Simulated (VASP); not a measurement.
Input of a VASP 6.6.1 run:

Contents of INCAR:

```
ALGO = Normal ; EDIFF = 1E-6
ENCUT = 600 ; GGA = PE
GGA_COMPAT = False ; ISIF = 2
ISMEAR = -1 ; LASPH = True
LCHARG = False ; LREAL = Auto
LWAVE = False ; NBANDS = 122
NELM = 120 ; PREC = Accurate
SIGMA = 0.01
```

File KPOINTS:

```
Automatic mesh
0
Gamma
  1 1 1
  0.25 0.25 0.25
```

POSCAR

```
Al2O3
1.0
    2.4039417622      1.3879164235      4.3742070937
   -4.8078835245      2.7758328471      8.7484141875
    0.0000000000     -5.5516656942      8.7484141875
Al O
16 24
Direct
    0.6456020280      0.3235000777      0.3257797122
    0.8498033682      0.4256026019      0.4278831971
    0.1456038051      0.0735504838      0.0757174385
    0.3498239055      0.1756531989      0.1778178477
    0.6455580750      0.3235161592      0.8257805689
    0.8497830471      0.4256106783      0.9278740207
    0.1456348399      0.0735592805      0.5757233839
    0.3498386625      0.1756651974      0.6778144207
    0.6455789146      0.8234968974      0.3257854579
    0.8497635211      0.9256105013      0.4278845212
    0.1456241094      0.5735452829      0.0757163030
    0.3498367544      0.6756441064      0.1778081851
    0.6455668983      0.8235104901      0.8257835849
    0.8497621282      0.9256098043      0.9278874592
    0.1456369998      0.5735559281      0.5757085141
    0.3498064792      0.6756758131      0.6778118217
    0.4414460864      0.0276390787      0.3767344225
    0.9412868581      0.1245286038      0.2799598214
    0.0541442121      0.3746158793      0.2236488404
    0.7477137829      0.2217029593      0.0296951446
    0.2476924727      0.2774465546      0.4739213236
    0.5539317282      0.4714964231      0.1268824466
    0.4414543760      0.0276499160      0.8767339506
    0.9412967255      0.1245278105      0.7799739665
    0.0541023720      0.3746393960      0.7236397431
    0.7477544911      0.2217110333      0.5296852737
    0.2476552670      0.2774729356      0.9738944906
    0.5539863232      0.4715031059      0.6268612734
    0.4414711073      0.5276648814      0.3766996950
    0.9412473889      0.6245302612      0.2799734933
    0.0541265985      0.8746382579      0.2236069763
    0.7477957475      0.7216841571      0.0296661660
    0.2476351833      0.7774413093      0.4739252483
    0.5539259472      0.9714884546      0.1268893057
    0.4414165022      0.5276674571      0.8767179170
    0.9412754800      0.6245205120      0.7799694840
    0.0541228157      0.8746622653      0.7236192952
    0.7477468265      0.7217089442      0.5296759282
    0.2476577899      0.7774559263      0.9739109404
    0.5540097160      0.9714974130      0.6268762956
```

Potentials or basis: VASP PAW PBE potentials, release 64 (Al, O).

Launch:

```bash
$ cat potpaw_PBE.64/Al/POTCAR potpaw_PBE.64/O/POTCAR > POTCAR
$ mpirun -np 1 vasp_std > vasp.out
```

(1) What does it give for the pressure?

(2) Predict the band gap on the k mesh.

(3) What does it give for the largest force?

Answers

(1) -0.4 GPa.

(2) 6.75 eV.

(3) 0.012 eV/Å.

Caveat: the k points lie up to 1.22 Å⁻¹ apart; a shifted mesh leaves out Γ, where band edges can lie.

The PBE single point behind this (40 atoms in its input) needed 2.5 min of wall time on one MPI rank of Intel Xeon (Emerald Rapids). The host was shared with other jobs, which can slow a run.
